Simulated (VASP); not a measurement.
# Ge5Pt (P-62m) in VASP: single point with PBE

Aim: the single point of Ge5Pt with PBE.

Program: VASP 6.6.1. These are calculated values, not measurements. Logs are shortened: lines on timing, memory, paths and dates and some standing lists are left out, and cuts for length are marked.

### Step 1. The cell of the first run

It takes space group P-62m (No. 189, hexagonal). The conventional cell has a = 4.847 Å, b = 4.847 Å, c = 5.433 Å, α = 90.00°, β = 90.00°, γ = 120.00°. Ge (site symmetry m2m) has 10 Ge at 2.75 to 3.17 Å and 2 Pt at 3.15 Å within 3.6 Å. Within 3.7 Å of Ge (site symmetry -6) lie 9 Ge at 2.80 to 3.17 Å and 3 Pt at 2.80 Å. Within 3.7 Å of Pt (site symmetry -62m) lie 12 Ge at 2.80 to 3.15 Å.

The cell was generated, and may not be a known phase.

### Step 2. Single point, PBE

INCAR reads:

```
SYSTEM = Ge5Pt
ALGO = Normal
EDIFF = 1E-6
ENCUT = 500
GGA = PE
GGA_COMPAT = .False.
ISIF = 2
ISMEAR = 0
LASPH = .True.
LCHARG = .False.
LREAL = .False.
LWAVE = .False.
NBANDS = 49
NELM = 120
PREC = Accurate
SIGMA = 0.2
```

KPOINTS reads:

```
k-points
0
Gamma
  4 4 3
  0 0 0
```

POSCAR reads:

```
Ge5Pt
1.0
    4.8474442935     -0.0000000026      0.0000000000
   -2.4237221445      4.1980099029      0.0000000000
    0.0000000000      0.0000000000      5.4328422570
Ge Pt
5 1
Direct
    0.3277076401      0.0000000000      0.5000000000
    0.6722923599      0.6722923599      0.5000000000
    0.0000000000      0.3277076401      0.5000000000
    0.3333333333      0.6666666667      0.0000000000
    0.6666666667      0.3333333333      0.0000000000
    0.0000000000      0.0000000000      0.0000000000
```

Potentials or basis: VASP PAW PBE potentials, release 64 (Ge_d, Pt).

On the command line:

```
$ cat potpaw_PBE.64/Ge_d/POTCAR potpaw_PBE.64/Pt/POTCAR > POTCAR
$ mpirun -np 1 vasp_std > vasp.out
```

OUTCAR:

```text
SYSTEM = Ge5Pt
   EDIFF = 1E-6
   ENCUT = 500
   GGA = PE
   ISIF = 2
   ISMEAR = 0
   LASPH = .True.
   LREAL = .False.
   NELM = 120
   PREC = Accurate

 ion  position               nearest neighbor table
   1  0.328  0.000  0.500-   2 2.75   3 2.75   2 2.82   3 2.82   3 2.82   2 2.82   6 3.15   6 3.15

   2  0.672  0.672  0.500-   1 2.75   3 2.75   3 2.82   1 2.82   1 2.82   3 2.82   6 3.15   6 3.15

   3  0.000  0.328  0.500-   2 2.75   1 2.75   2 2.82   1 2.82   1 2.82   2 2.82   6 3.15   6 3.15

   4  0.333  0.667  0.000-   5 2.80   5 2.80   6 2.80   6 2.80   6 2.80   5 2.80
   5  0.667  0.333  0.000-   4 2.80   4 2.80   6 2.80   6 2.80   6 2.80   4 2.80
   6  0.000  0.000  0.000-   4 2.80   5 2.80   5 2.80   4 2.80   5 2.80   4 2.80   2 3.15   2 3.15
                             1 3.15   1 3.15   3 3.15   3 3.15

  LATTYP: Found a hexagonal cell.
 ALAT       =     4.8474442935
 C/A-ratio  =     1.1207642477

  Lattice vectors:

 A1 = (   4.8474442935,  -0.0000000026,   0.0000000000)
 A2 = (  -2.4237221445,   4.1980099029,   0.0000000000)
 A3 = (   0.0000000000,   0.0000000000,   5.4328422570)

Analysis of symmetry for initial positions (statically):
=====================================================================
 Subroutine PRICEL returns:
 Original cell was already a primitive cell.

 Routine SETGRP: Setting up the symmetry group for a
 hexagonal supercell.

 Subroutine GETGRP returns: Found 12 space group operations
 (whereof 12 operations were pure point group operations)
 out of a pool of 24 trial point group operations.

The static configuration has the point symmetry D_3h.

Analysis of symmetry for dynamics (positions and initial velocities):
=====================================================================
 Subroutine PRICEL returns:
 Original cell was already a primitive cell.

 Routine SETGRP: Setting up the symmetry group for a
 hexagonal supercell.

 Subroutine GETGRP returns: Found 12 space group operations
 (whereof 12 operations were pure point group operations)
 out of a pool of 24 trial point group operations.

The dynamic configuration has the point symmetry D_3h.

 Subroutine INISYM returns: Found 12 space group operations
 (whereof 12 operations are pure point group operations),
 and found     1 'primitive' translations

----------------------------------------------------------------------------------------

                                     Primitive cell

  volume of cell :     110.5563

  direct lattice vectors                    reciprocal lattice vectors
     4.847444293 -0.000000003  0.000000000     0.206294274  0.119104054  0.000000000
    -2.423722145  4.198009903  0.000000000     0.000000000  0.238208109  0.000000000
     0.000000000  0.000000000  5.432842257     0.000000000  0.000000000  0.184065716

  length of vectors
     4.847444293  4.847444294  5.432842257     0.238208109  0.238208109  0.184065716

  position of ions in fractional coordinates (direct lattice)
     0.327707640  0.000000000  0.500000000
     0.672292360  0.672292360  0.500000000
     0.000000000  0.327707640  0.500000000
     0.333333333  0.666666667  0.000000000
     0.666666667  0.333333333  0.000000000
     0.000000000  0.000000000  0.000000000

  ion indices of the primitive-cell ions
   primitive index   ion index
                 1           1
                 2           2
                 3           3
                 4           4
                 5           5
                 6           6

----------------------------------------------------------------------------------------

 KPOINTS: k-points

Automatic generation of k-mesh.
 Grid dimensions read from file:
 generate k-points for:    4    4    3

 Generating k-lattice:

  Cartesian coordinates                     Fractional coordinates (reciprocal lattice)
     0.051573568  0.029776014  0.000000000     0.250000000  0.000000000  0.000000000
     0.000000000  0.059552027  0.000000000     0.000000000  0.250000000  0.000000000
     0.000000000  0.000000000  0.061355239     0.000000000  0.000000000  0.333333333

  Length of vectors
     0.059552027  0.059552027  0.061355239

  Shift w.r.t. Gamma in fractional coordinates (k-lattice)
     0.000000000  0.000000000  0.000000000

 Subroutine IBZKPT returns following result:
 ===========================================

 Found      8 irreducible k-points:

 Following reciprocal coordinates:
            Coordinates               Weight
  0.000000  0.000000  0.000000      1.000000
  0.250000  0.000000  0.000000      6.000000
  0.500000  0.000000  0.000000      3.000000
  0.250000  0.250000  0.000000      6.000000
  0.000000  0.000000  0.333333      2.000000
  0.250000  0.000000  0.333333     12.000000
  0.500000  0.000000  0.333333      6.000000
  0.250000  0.250000  0.333333     12.000000
   k-points           NKPTS =      8   k-points in BZ     NKDIM =      8   number of bands    NBANDS=     49
   number of dos      NEDOS =    301   number of ions     NIONS =      6
   total plane-waves  NPLWV =  51840
   dimension x,y,z NGX =    36 NGY =   36 NGZ =   40
   dimension x,y,z NGXF=    72 NGYF=   72 NGZF=   80
   ions per type =               5   1
   NGX,Y,Z   is equivalent  to a cutoff of  12.35, 12.35, 12.24 a.u.
   NGXF,Y,Z  is equivalent  to a cutoff of  24.69, 24.69, 24.48 a.u.
 SYSTEM =  Ge5Pt
   PREC   = accura    normal or accurate (medium, high low for compatibility)
   ISTART =      0    job   : 0-new  1-cont  2-samecut
   ICHARG =      2    charge: 1-file 2-atom 10-const
   ISPIN  =      1    spin polarized calculation?
   LNONCOLLINEAR =      F non collinear calculations
   LSORBIT =      F    spin-orbit coupling
   LASPH  =      T    aspherical Exc in radial PAW
   ENCUT  =  500.0 eV  36.75 Ry    6.06 a.u.   8.84  8.84  9.91*2*pi/ulx,y,z
   NELM   =    120;   NELMIN=  2; NELMDL= -5     # of ELM steps
   EDIFF  = 0.1E-05   stopping-criterion for ELM
   LREAL  =      F    real-space projection
   EDIFFG = 0.1E-04   stopping-criterion for IOM
   NSW    =      0    number of steps for IOM
   IBRION =     -1    ionic relax: 0-MD 1-quasi-New 2-CG
   NFREE  =      0    steps in history (QN), initial steepest desc. (CG)
   ISIF   =      2    stress and relaxation
   ISYM   =      2    0-nonsym 1-usesym 2-fastsym
   POTIM  = 0.5000    time-step for ionic-motion
   TEBEG  =    0.0;   TEEND  =   0.0 temperature during run
   PSTRESS=    0.0 pullay stress
   NELECT =      80.0000    total number of electrons
   NUPDOWN=      -1.0000    fix difference up-down
   EMIN   =  10.00;   EMAX   =-10.00  energy-range for DOS
   EFERMI =   0.00;   METHOD = LEGACY
   ISMEAR =     0;   SIGMA  =   0.20  broadening in eV -4-tet -1-fermi 0-gaus
   EFERMI_NEDOS =   21; number of points for ismear=-14 and -15
   IALGO  =     38    algorithm
   IMIX   =      4    mixing-type and parameters
     AMIX     =   0.40;   BMIX     =  1.00
     AMIX_MAG =   1.60;   BMIX_MAG =  1.00
  volume/ion in A,a.u.               =      18.43       124.35
  Fermi-wavevector in a.u.,A,eV,Ry     =   1.469751  2.777426 29.390861  2.160167
  Thomas-Fermi vector in A             =   2.585090
   LORBIT       =      0    0 simple, 1 ext, 2 COOP (PROOUT), +10 PAW based schemes
   GGA     = PE    functional components
   LHFCALC =     F    Hartree Fock is set to
   AEXX    =    0.0000 exact exchange contribution
   IVDW    =     0    specifies the selected vdW correction
   LEPSILON=     F    determine dielectric tensor
   LRPA    =     F    only Hartree local field effects (RPA)
 non-spin polarized calculation
 Gauss-broadening in eV      SIGMA  =   0.20
  energy-cutoff  :      500.00
  volume of cell :      110.56
 maximum number of plane-waves:      2845
 NGX is ok and might be reduce to    36
   NGX = 17   NGY = 17   NGZ = 19

 number of electron      79.9999976 magnetization

 Free energy of the ion-electron system (eV)
  ---------------------------------------------------
  ext. energy  EPLUGINS =         0.00000000
  ---------------------------------------------------
  free energy    TOTEN  =       -27.61246407 eV

  energy without entropy =      -27.56558228  energy(sigma->0) =      -27.58902318

 E-fermi :   7.3198     XC(G=0): -11.5344

 val. band max:        7.2805511017   @ k =   0.0000   0.0000   0.3333
 cond. band min:       7.4375107334   @ k =   0.2500   0.0000   0.3333
 fundamental gap:      0.1569596318
 Fermi energy:         7.3197721790

 k-point     1 :       0.0000    0.0000    0.0000
  band No.  band energies     occupation
      1     -17.6106      2.00000
      2     -17.5988      2.00000
      3     -17.5988      2.00000
      4     -17.5882      2.00000
      5     -17.5882      2.00000
      6     -17.5535      2.00000
[... 41 lines left out ...]
     48       9.9452      0.00000
     49      10.7791      0.00000

 k-point     2 :       0.2500    0.0000    0.0000
  band No.  band energies     occupation
      1     -17.6190      2.00000
      2     -17.6160      2.00000
      3     -17.6052      2.00000
      4     -17.5894      2.00000
      5     -17.5833      2.00000
      6     -17.5526      2.00000
[... 41 lines left out ...]
     48      11.9046      0.00000
     49      13.7711      0.00000

 k-point     3 :       0.5000    0.0000    0.0000
  band No.  band energies     occupation
      1     -17.6329      2.00000
      2     -17.6277      2.00000
      3     -17.6031      2.00000
      4     -17.5906      2.00000
      5     -17.5763      2.00000
      6     -17.5622      2.00000
[... 41 lines left out ...]
     48      13.2774      0.00000
     49      13.5367      0.00000

 k-point     4 :       0.2500    0.2500    0.0000
  band No.  band energies     occupation
      1     -17.6401      2.00000
      2     -17.6158      2.00000
      3     -17.6084      2.00000
      4     -17.5907      2.00000
      5     -17.5751      2.00000
      6     -17.5606      2.00000
[... 41 lines left out ...]
     48      12.1925      0.00000
     49      13.3498      0.00000

 k-point     5 :       0.0000    0.0000    0.3333
  band No.  band energies     occupation
      1     -17.6113      2.00000
      2     -17.5988      2.00000
      3     -17.5988      2.00000
      4     -17.5876      2.00000
      5     -17.5876      2.00000
      6     -17.5528      2.00000
[... 41 lines left out ...]
     48      11.8292      0.00000
     49      11.8292      0.00000

 k-point     6 :       0.2500    0.0000    0.3333
  band No.  band energies     occupation
      1     -17.6186      2.00000
      2     -17.6158      2.00000
      3     -17.6060      2.00000
      4     -17.5897      2.00000
      5     -17.5841      2.00000
      6     -17.5539      2.00000
[... 41 lines left out ...]
     48      12.0967      0.00000
     49      12.9390      0.00000

 k-point     7 :       0.5000    0.0000    0.3333
  band No.  band energies     occupation
      1     -17.6320      2.00000
      2     -17.6274      2.00000
      3     -17.6041      2.00000
      4     -17.5920      2.00000
      5     -17.5797      2.00000
      6     -17.5618      2.00000
[... 41 lines left out ...]
     48      12.0030      0.00000
     49      12.6401      0.00000

 k-point     8 :       0.2500    0.2500    0.3333
  band No.  band energies     occupation
      1     -17.6396      2.00000
      2     -17.6156      2.00000
      3     -17.6089      2.00000
      4     -17.5930      2.00000
      5     -17.5766      2.00000
      6     -17.5617      2.00000
[... 41 lines left out ...]
     48      12.0098      0.00000
     49      12.5293      0.00000

------------------------ aborting loop because EDIFF is reached ----------------------------------------

  FORCE on cell =-STRESS in cart. coord.  units (eV):
  Direction    XX          YY          ZZ          XY          YZ          ZX
  --------------------------------------------------------------------------------------
  -------------------------------------------------------------------------------------
  Total        0.1575469      0.1575469     -0.2473261     -0.0000000      0.0000000      0.0000000
  in kB        2.2831644      2.2831644     -3.5842412     -0.0000000      0.0000000      0.0000000
  external PRESSURE =       0.3273625 kB  Pullay stress =       0.0000000 kB

 VOLUME and BASIS-vectors are now :
 -----------------------------------------------------------------------------
  energy-cutoff  :      500.00
  volume of cell :      110.56
      direct lattice vectors                 reciprocal lattice vectors
     4.847444293 -0.000000003  0.000000000     0.206294274  0.119104054  0.000000000
    -2.423722145  4.198009903  0.000000000     0.000000000  0.238208109  0.000000000
     0.000000000  0.000000000  5.432842257     0.000000000  0.000000000  0.184065716

 POSITION                                       TOTAL-FORCE (eV/Angst)
 -----------------------------------------------------------------------------------
      1.58854     -0.00000      2.71642         0.004971     -0.000000      0.000000
      1.62945      2.82229      2.71642        -0.002486     -0.004305      0.000000
     -0.79427      1.37572      2.71642        -0.002486      0.004305      0.000000
      0.00000      2.79867      0.00000         0.000000     -0.000000      0.000000
      2.42372      1.39934      0.00000        -0.000000     -0.000000      0.000000
      0.00000      0.00000      0.00000         0.000000     -0.000000      0.000000
 -----------------------------------------------------------------------------------
    total drift:                                0.000000      0.000000     -0.000001

  FREE ENERGIE OF THE ION-ELECTRON SYSTEM (eV)
  ---------------------------------------------------
  free  energy   TOTEN  =       -27.6124640710 eV

  energy  without entropy=      -27.5655822826  energy(sigma->0) =      -27.58902318
```

Wall time 35 s (1 thread of Intel Xeon 8481C, shared host); peak memory 0.23 GiB.

Results:

```
Free energy            : -27.6125 eV
Pressure               : 0.0 GPa
Largest force          : 0.005 eV/Å
Band gap on the k mesh : zero (bands 40 and 41 overlap by 0.61 eV)
```

Forces on the atoms (eV/Å):
```
Ge   0.005  0.000  0.000
Ge  -0.002 -0.004  0.000
Ge  -0.002  0.004  0.000
Ge   0.000  0.000  0.000
Ge   0.000  0.000  0.000
Pt   0.000  0.000  0.000
```

Caveat: the k points lie up to 0.39 Å⁻¹ apart, too coarse for converged energies and pressures of a metal; spin-orbit coupling is left out, which moves the levels of the heavy elements.

The gap in the log of VASP goes by the Fermi energy; the results here count the filled bands.